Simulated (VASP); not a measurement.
# Li (Im-3m) in VASP: single point with PBEsol

Aim: the single point of Li with PBEsol.

Program: VASP 6.6.1. These are calculated values, not measurements. Logs are shortened: lines on timing, memory, paths and dates and some standing lists are left out, and cuts for length are marked.

**1. The cell of the first run**

It takes space group Im-3m (No. 229, cubic). The conventional cell has a = 3.431 Å, b = 3.431 Å, c = 3.431 Å, α = 90.00°, β = 90.00°, γ = 90.00°. Within 3.9 Å of Li (site symmetry m-3m) lie 14 Li at 2.97 to 3.43 Å.

**2. Single point, PBEsol**

POSCAR

```
Li
1.0
   -1.7152968905      1.7152968905      1.7152968905
    1.7152968905     -1.7152968905      1.7152968905
    1.7152968905      1.7152968905     -1.7152968905
Li
1
Direct
    0.0000000000      0.0000000000      0.0000000000
```

INCAR.step1

```
SYSTEM = Li
ALGO = Normal
EDIFF = 1E-6
ENCUT = 650
GGA = PS
GGA_COMPAT = .False.
ISIF = 2
ISMEAR = 0
LASPH = .True.
LCHARG = .True.
LORBIT = 11
LREAL = .False.
LWAVE = .False.
NBANDS = 8
NEDOS = 2001
NELM = 120
PREC = Accurate
SIGMA = 0.1
```

KPOINTS.step1

```
k-points
0
Gamma
  16 16 16
  0 0 0
```

INCAR.step2

```
SYSTEM = Li
ALGO = Normal
EDIFF = 1E-6
ENCUT = 650
GGA = PS
GGA_COMPAT = .False.
ICHARG = 11
ISIF = 2
ISMEAR = -5
LASPH = .True.
LCHARG = .False.
LORBIT = 11
LREAL = .False.
LWAVE = .False.
NBANDS = 8
NEDOS = 1001
NELM = 120
PREC = Accurate
SIGMA = 0.1
```

KPOINTS.step2

```
k-points
0
Gamma
  24 24 24
  0 0 0
```

Potentials or basis: VASP PAW PBE potentials, release 64 (Li_sv).

Started as:

```console
$ cat potpaw_PBE.64/Li_sv/POTCAR > POTCAR
$ cp INCAR.step1 INCAR
$ cp KPOINTS.step1 KPOINTS
$ mpirun -np 1 vasp_std > vasp.out
$ cp INCAR.step2 INCAR
$ cp KPOINTS.step2 KPOINTS
$ mpirun -np 1 vasp_std > vasp.out
```

OUTCAR:

```text
SYSTEM = Li
   EDIFF = 1E-6
   ENCUT = 650
   GGA = PS
   ICHARG = 11
   ISIF = 2
   ISMEAR = -5
   LASPH = .True.
   LORBIT = 11
   LREAL = .False.
   NELM = 120
   PREC = Accurate

 ion  position               nearest neighbor table
   1  0.000  0.000  0.000-

  LATTYP: Found a body centered cubic cell.
 ALAT       =     3.4305937810

  Lattice vectors:

 A1 = (  -1.7152968905,   1.7152968905,   1.7152968905)
 A2 = (   1.7152968905,  -1.7152968905,   1.7152968905)
 A3 = (   1.7152968905,   1.7152968905,  -1.7152968905)

Analysis of symmetry for initial positions (statically):
=====================================================================
 Subroutine PRICEL returns:
 Original cell was already a primitive cell.

 Routine SETGRP: Setting up the symmetry group for a
 body centered cubic supercell.

 Subroutine GETGRP returns: Found 48 space group operations
 (whereof 48 operations were pure point group operations)
 out of a pool of 48 trial point group operations.

The static configuration has the point symmetry O_h .

Analysis of symmetry for dynamics (positions and initial velocities):
=====================================================================
 Subroutine PRICEL returns:
 Original cell was already a primitive cell.

 Routine SETGRP: Setting up the symmetry group for a
 body centered cubic supercell.

 Subroutine GETGRP returns: Found 48 space group operations
 (whereof 48 operations were pure point group operations)
 out of a pool of 48 trial point group operations.

The dynamic configuration has the point symmetry O_h .

 Subroutine INISYM returns: Found 48 space group operations
 (whereof 48 operations are pure point group operations),
 and found     1 'primitive' translations

----------------------------------------------------------------------------------------

                                     Primitive cell

  volume of cell :      20.1873

  direct lattice vectors                    reciprocal lattice vectors
    -1.715296890  1.715296890  1.715296890     0.000000000  0.291494728  0.291494728
     1.715296890 -1.715296890  1.715296890     0.291494728  0.000000000  0.291494728
     1.715296890  1.715296890 -1.715296890     0.291494728  0.291494728  0.000000000

  length of vectors
     2.970981364  2.970981364  2.970981364     0.412235797  0.412235797  0.412235797

  position of ions in fractional coordinates (direct lattice)
     0.000000000  0.000000000  0.000000000

  ion indices of the primitive-cell ions
   primitive index   ion index
                 1           1

----------------------------------------------------------------------------------------

 KPOINTS: k-points

Automatic generation of k-mesh.
 Grid dimensions read from file:
 generate k-points for:   24   24   24

 Generating k-lattice:

  Cartesian coordinates                     Fractional coordinates (reciprocal lattice)
     0.000000000  0.012145614  0.012145614     0.041666667  0.000000000  0.000000000
     0.012145614  0.000000000  0.012145614     0.000000000  0.041666667  0.000000000
     0.012145614  0.012145614  0.000000000     0.000000000  0.000000000  0.041666667

  Length of vectors
     0.017176492  0.017176492  0.017176492

  Shift w.r.t. Gamma in fractional coordinates (k-lattice)
     0.000000000  0.000000000  0.000000000

 TETIRR: Found  16469 inequivalent tetrahedra from    82944

 Subroutine IBZKPT returns following result:
 ===========================================

 Found    413 irreducible k-points:

 Following reciprocal coordinates:
            Coordinates               Weight
  0.000000  0.000000  0.000000      1.000000
  0.041667  0.000000  0.000000     12.000000
  0.083333  0.000000  0.000000     12.000000
  0.125000  0.000000  0.000000     12.000000
  0.166667  0.000000  0.000000     12.000000
  0.208333  0.000000  0.000000     12.000000
[... 16 lines left out ...]
  0.416667  0.041667  0.000000     48.000000
  0.458333  0.041667  0.000000     48.000000
 [... further k-points ...]
   k-points           NKPTS =    413   k-points in BZ     NKDIM =    413   number of bands    NBANDS=      8
   number of dos      NEDOS =   1001   number of ions     NIONS =      1
   total plane-waves  NPLWV =  21952
   dimension x,y,z NGX =    28 NGY =   28 NGZ =   28
   dimension x,y,z NGXF=    56 NGYF=   56 NGZF=   56
   ions per type =               1
   NGX,Y,Z   is equivalent  to a cutoff of  15.67, 15.67, 15.67 a.u.
   NGXF,Y,Z  is equivalent  to a cutoff of  31.34, 31.34, 31.34 a.u.
 SYSTEM =  Li
   PREC   = accura    normal or accurate (medium, high low for compatibility)
   ISTART =      0    job   : 0-new  1-cont  2-samecut
   ICHARG =     11    charge: 1-file 2-atom 10-const
   ISPIN  =      1    spin polarized calculation?
   LNONCOLLINEAR =      F non collinear calculations
   LSORBIT =      F    spin-orbit coupling
   LASPH  =      T    aspherical Exc in radial PAW
   ENCUT  =  650.0 eV  47.77 Ry    6.91 a.u.   6.18  6.18  6.18*2*pi/ulx,y,z
   NELM   =    120;   NELMIN=  2; NELMDL=  0     # of ELM steps
   EDIFF  = 0.1E-05   stopping-criterion for ELM
   LREAL  =      F    real-space projection
   EDIFFG = 0.1E-04   stopping-criterion for IOM
   NSW    =      0    number of steps for IOM
   IBRION =     -1    ionic relax: 0-MD 1-quasi-New 2-CG
   NFREE  =      0    steps in history (QN), initial steepest desc. (CG)
   ISIF   =      2    stress and relaxation
   ISYM   =      2    0-nonsym 1-usesym 2-fastsym
   POTIM  = 0.5000    time-step for ionic-motion
   TEBEG  =    0.0;   TEEND  =   0.0 temperature during run
   PSTRESS=    0.0 pullay stress
   NELECT =       3.0000    total number of electrons
   NUPDOWN=      -1.0000    fix difference up-down
   EMIN   =  10.00;   EMAX   =-10.00  energy-range for DOS
   EFERMI =   0.00;   METHOD = LEGACY
   ISMEAR =    -5;   SIGMA  =   0.10  broadening in eV -4-tet -1-fermi 0-gaus
   EFERMI_NEDOS =   21; number of points for ismear=-14 and -15
   IALGO  =     38    algorithm
   IMIX   =      4    mixing-type and parameters
     AMIX     =   0.40;   BMIX     =  1.00
     AMIX_MAG =   1.60;   BMIX_MAG =  1.00
  volume/ion in A,a.u.               =      20.19       136.23
  Fermi-wavevector in a.u.,A,eV,Ry     =   0.867140  1.638657 10.230656  0.751932
  Thomas-Fermi vector in A             =   1.985631
   LORBIT       =     11    0 simple, 1 ext, 2 COOP (PROOUT), +10 PAW based schemes
   GGA     = PS    functional components
   LHFCALC =     F    Hartree Fock is set to
   AEXX    =    0.0000 exact exchange contribution
   IVDW    =     0    specifies the selected vdW correction
   LEPSILON=     F    determine dielectric tensor
   LRPA    =     F    only Hartree local field effects (RPA)
 non-spin polarized calculation
 Fermi weights with tetrahedron method with Bloechl corrections
  energy-cutoff  :      650.00
  volume of cell :       20.19
 maximum number of plane-waves:       784
 NGX is ok and might be reduce to    28

 number of electron       3.0000004 magnetization

 Free energy of the ion-electron system (eV)
  ---------------------------------------------------
  ext. energy  EPLUGINS =         0.00000000
  ---------------------------------------------------
  free energy    TOTEN  =        -1.96632911 eV

  energy without entropy =       -1.96632911  energy(sigma->0) =       -1.96632911

 E-fermi :   0.6608     XC(G=0):  -7.0282

 val. band max:        0.6418803112   @ k =  -0.2917   0.4167   0.1667
 cond. band min:       0.6530692242   @ k =   0.3750   0.0833   0.0417
 fundamental gap:      0.0111889131
 Fermi energy:         0.6607867012

 k-point     1 :       0.0000    0.0000    0.0000
  band No.  band energies     occupation
      1     -45.2620      2.00000
      2      -2.9275      2.00000
      3      15.3100      0.00000
      4      15.3100      0.00000
      5      15.3100      0.00000
      6      20.0449      0.00000
      7      20.0449      0.00000
      8      20.0449      0.00000

 k-point     2 :       0.0417    0.0000    0.0000
  band No.  band energies     occupation
      1     -45.2617      2.00000
      2      -2.8946      2.00000
      3      15.0869      0.00000
      4      15.1294      0.00000
      5      15.2513      0.00000
      6      19.4036      0.00000
      7      19.4954      0.00000
      8      20.3116      0.00000

 k-point     3 :       0.0833    0.0000    0.0000
  band No.  band energies     occupation
      1     -45.2605      2.00000
      2      -2.7952      2.00000
      3      14.4024      0.00000
      4      14.6811      0.00000
      5      15.0785      0.00000
      6      18.4566      0.00000
      7      18.6509      0.00000
      8      20.1075      0.00000

 k-point     4 :       0.1250    0.0000    0.0000
  band No.  band energies     occupation
      1     -45.2589      2.00000
      2      -2.6306      2.00000
      3      13.3236      0.00000
      4      14.1177      0.00000
      5      14.8062      0.00000
      6      17.8399      0.00000
      7      17.8737      0.00000
      8      19.8971      0.00000

 k-point     5 :       0.1667    0.0000    0.0000
  band No.  band energies     occupation
      1     -45.2568      2.00000
      2      -2.4004      2.00000
      3      12.0357      0.00000
      4      13.5359      0.00000
      5      14.4643      0.00000
      6      17.1019      0.00000
      7      17.5717      0.00000
      8      19.8878      0.00000
[... 177 lines left out ...]
 k-point    22 :       0.3750    0.0417    0.0000
  band No.  band energies     occupation
      1     -45.2433      2.00000
      2      -0.0201      2.00561
      3       5.3527      0.00000
      4      11.1522      0.00000
      5      12.3594      0.00000
      6      15.0886      0.00000
      7      17.7414      0.00000
      8      22.1884      0.00000

 k-point    23 :       0.4167    0.0417    0.0000
  band No.  band energies     occupation
      1     -45.2419      2.00000
      2       0.4957      1.88333
      3       4.5166      0.00000
      4      10.9918      0.00000
      5      12.2098      0.00000
      6      14.9230      0.00000
      7      17.8419      0.00000
      8      22.7867      0.00000

 k-point    24 :       0.4583    0.0417    0.0000
  band No.  band energies     occupation
      1     -45.2412      2.00000
      2       0.8588     -0.01369
      3       3.9931      0.00000
      4      10.9113      0.00000
      5      12.1343      0.00000
      6      14.8399      0.00000
      7      17.9001      0.00000
      8      23.2348      0.00000

 [... further k-points ...]

------------------------ aborting loop because EDIFF is reached ----------------------------------------

  FORCE on cell =-STRESS in cart. coord.  units (eV):
  Direction    XX          YY          ZZ          XY          YZ          ZX
  --------------------------------------------------------------------------------------
  -------------------------------------------------------------------------------------
  Total       -0.0198200     -0.0198200     -0.0198200     -0.0000000      0.0000000     -0.0000000
  in kB       -1.5730254     -1.5730254     -1.5730254     -0.0000000      0.0000000     -0.0000000
  external PRESSURE =      -1.5730254 kB  Pullay stress =       0.0000000 kB

 VOLUME and BASIS-vectors are now :
 -----------------------------------------------------------------------------
  energy-cutoff  :      650.00
  volume of cell :       20.19
      direct lattice vectors                 reciprocal lattice vectors
    -1.715296890  1.715296890  1.715296890     0.000000000  0.291494728  0.291494728
     1.715296890 -1.715296890  1.715296890     0.291494728  0.000000000  0.291494728
     1.715296890  1.715296890 -1.715296890     0.291494728  0.291494728  0.000000000

 POSITION                                       TOTAL-FORCE (eV/Angst)
 -----------------------------------------------------------------------------------
      0.00000      0.00000      0.00000         0.000000      0.000000      0.000000
 -----------------------------------------------------------------------------------
    total drift:                               -0.000000     -0.000000     -0.000000

  FREE ENERGIE OF THE ION-ELECTRON SYSTEM (eV)
  ---------------------------------------------------
  free  energy   TOTEN  =        -1.9663291137 eV

  energy  without entropy=       -1.9663291137  energy(sigma->0) =       -1.96632911

 total charge

# of ion       s       p       d       tot
------------------------------------------
    1        2.033   0.045   0.000   2.078
```

Wall time 76 s (1 thread of Intel Xeon 8481C, shared host); peak memory 0.21 GiB.

Results:

* Valence electrons inside the program's atomic spheres: Li 2.08

Caveat: the PAW data sets were made with another functional, which shifts forces and pressure a little.
